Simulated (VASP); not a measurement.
Here is a VASP 6.6.1 calculation.

File INCAR:

```
ALGO     = Normal         # electronic algorithm
EDIFF    = 1E-7           # SCF threshold, eV
ENCUT    = 520            # plane-wave cutoff, eV
GGA      = PE             # functional
ISIF     = 2              # what is computed and relaxed
ISMEAR   = -1             # smearing method
LASPH    = True           # aspherical terms in the spheres
LCHARG   = True           # write CHGCAR
LELF     = True           # ELF
LREAL    = False          # projectors in reciprocal space
LVHAR    = True         
LWAVE    = False          # write WAVECAR
NBANDS   = 16             # bands
NELM     = 100            # most SCF steps
PREC     = Accurate       # precision mode
SIGMA    = 0.02           # smearing width, eV
```

The input KPOINTS:

```
k-points
0
Gamma
  8 8 6
```

File POSCAR:

```
B2AsN
1.0
    2.9886495489     -0.0406456339      0.0000000000
   -0.0406456339      2.9886495489      0.0000000000
    0.0000000000      0.0000000000      4.2744726806
N B As
1 2 1
Direct
    0.0000000000      0.0000000000      0.0000000000
    0.0000000000      0.5000000000      0.8014307153
    0.5000000000      0.0000000000      0.1985692847
    0.5000000000      0.5000000000      0.5000000000
```

Potentials or basis: VASP PAW PBE potentials, release 64 (N, B, As).

Run with:

```bash
$ cat potpaw_PBE.64/N/POTCAR potpaw_PBE.64/B/POTCAR potpaw_PBE.64/As/POTCAR > POTCAR
$ mpirun -np 1 vasp_std > vasp.out
```

Predict the band gap on the k mesh.

0.16 eV, direct.

Estimate the largest force.

0.373 eV/Å.

Predict the pressure.

3.5 GPa.

Forces in eV/Å, atoms in the order of the input:
```
N    0.000  0.000  0.000
B    0.000  0.000  0.373
B    0.000  0.000 -0.373
As   0.000  0.000  0.000
```

Caveat: the cell differs from its parent crystal (shear xy strain -2.7%). A k mesh can miss the band edges.

Time and hardware: the PBE single point behind this (4 atoms in its input) took 40 s of wall time on one MPI rank of Intel Xeon Platinum 8259CL (Skylake/Cascade Lake). The host was shared with other jobs, which can slow a run.
